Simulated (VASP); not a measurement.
Input of a VASP 6.6.1 run:

File INCAR:

```
SYSTEM = CaCoC6N6
PREC = Accurate
ENCUT = 520
EDIFF = 1E-6
ISMEAR = 0
SIGMA = 0.1
LREAL = .False.
LASPH = .True.
NELM = 150
ALGO = Normal
ISIF = 2
LWAVE = .False.
LCHARG = .True.
ISPIN = 2
MAGMOM = 0 3 0 0 0 0 0 0 0 0 0 0 0 0
LORBIT = 11
LMAXMIX = 4
GGA = PE
LELF = .True.
LVHAR = .True.
NBANDS = 54
```

The input KPOINTS:

```
Automatic mesh
0
Gamma
  4 4 4
  0 0 0
```

The input POSCAR:

```
CaCoC6N6
1.0
    0.0000000000      5.6380334737      5.6380334737
    5.6380334737      0.0000000000      5.6380334737
    5.6380334737      5.6380334737      0.0000000000
Ca Co C N
1 1 6 6
Direct
    0.0000000000      0.0000000000      0.0000000000
    0.5000000000      0.5000000000      0.5000000000
    0.7697793192      0.2302206808      0.2302206808
    0.2302206808      0.7697793192      0.2302206808
    0.2302206808      0.2302206808      0.7697793192
    0.2302206808      0.7697793192      0.7697793192
    0.7697793192      0.2302206808      0.7697793192
    0.7697793192      0.7697793192      0.2302206808
    0.6658898684      0.3341101316      0.3341101316
    0.3341101316      0.6658898684      0.3341101316
    0.3341101316      0.3341101316      0.6658898684
    0.3341101316      0.6658898684      0.6658898684
    0.6658898684      0.3341101316      0.6658898684
    0.6658898684      0.6658898684      0.3341101316
```

Potentials or basis: VASP PAW PBE potentials, release 64 (Ca_sv, Co, C, N).

Command:

```bash
$ cat potpaw_PBE.64/Ca_sv/POTCAR potpaw_PBE.64/Co/POTCAR potpaw_PBE.64/C/POTCAR potpaw_PBE.64/N/POTCAR > POTCAR
$ mpirun -np 1 vasp_std > vasp.out
```

(1) Estimate the pressure.

(2) What does it give for the largest force?

Results:

(1) 0.3 GPa.

(2) 0.401 eV/Å.

Caveat: a cell with one magnetic atom can't hold antiferromagnetic order, which such compounds often take.

The PBE single point behind this (14 atoms in its input) needed 17 min of wall time on one MPI rank of AMD EPYC (Zen 3). The host was shared with other jobs.
